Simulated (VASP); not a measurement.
Runs of VASP 6.6.1 on Be. The structure is that of space group P6_3/mmc (No. 194), or close to it. The cells are those of the table. 

| task | cell | cutoff (eV) | gap on the mesh (eV) | pressure (GPa) |
| --- | --- | --- | --- | --- |
| single point | a = 2.178, b = 2.178, c = 3.445 Å, angles 90.0, 90.0, 120.0°, 2 atoms | 520 | none | 15.5 |
| relaxation of cell and atoms | relaxed to 4 GPa from a = 2.257, b = 2.257, c = 3.554 Å, angles 90.0, 90.0, 120.0°, 2 atoms | 600 | none | 4.0 |
| relaxation of cell and atoms | relaxed to 1 GPa from a = 2.257, b = 2.257, c = 3.554 Å, angles 90.0, 90.0, 120.0°, 2 atoms | 600 | none | 1.0 |
| single point | a = 2.233, b = 2.233, c = 3.522 Å, angles 90.0, 90.0, 120.0°, 2 atoms | 520 | none | (a) |

Alike in all rows: level PBEsol; potentials or basis VASP PAW PBE potentials, release 64 (Be); no spin polarisation; k mesh 24 × 24 × 14; smearing fermi-dirac 0.1 eV.

**Question.** Estimate the missing entries.

**Answer.** (a) 4.4.

Caveats: the PAW data sets were made with another functional, which shifts forces and pressure a little; the cell stands under pressure (at least some runs); the cell is relaxed towards a set pressure, so the run minimises the enthalpy, not the energy (at least some runs).

A gap of «none» marks levels without a gap at the run's occupations.

Wall times with 2 atoms in the input: PBEsol single point (2 runs), 16 to 25 s each; PBEsol cell relaxation (2 runs), 32 to 50 s each. They ran on one MPI rank of Intel Xeon 6975P-C (Granite Rapids). Launch command: `mpirun -np 1 vasp_std > vasp.out`. The times give a sense of scale, and aren't a controlled comparison. The hosts were shared with other jobs.
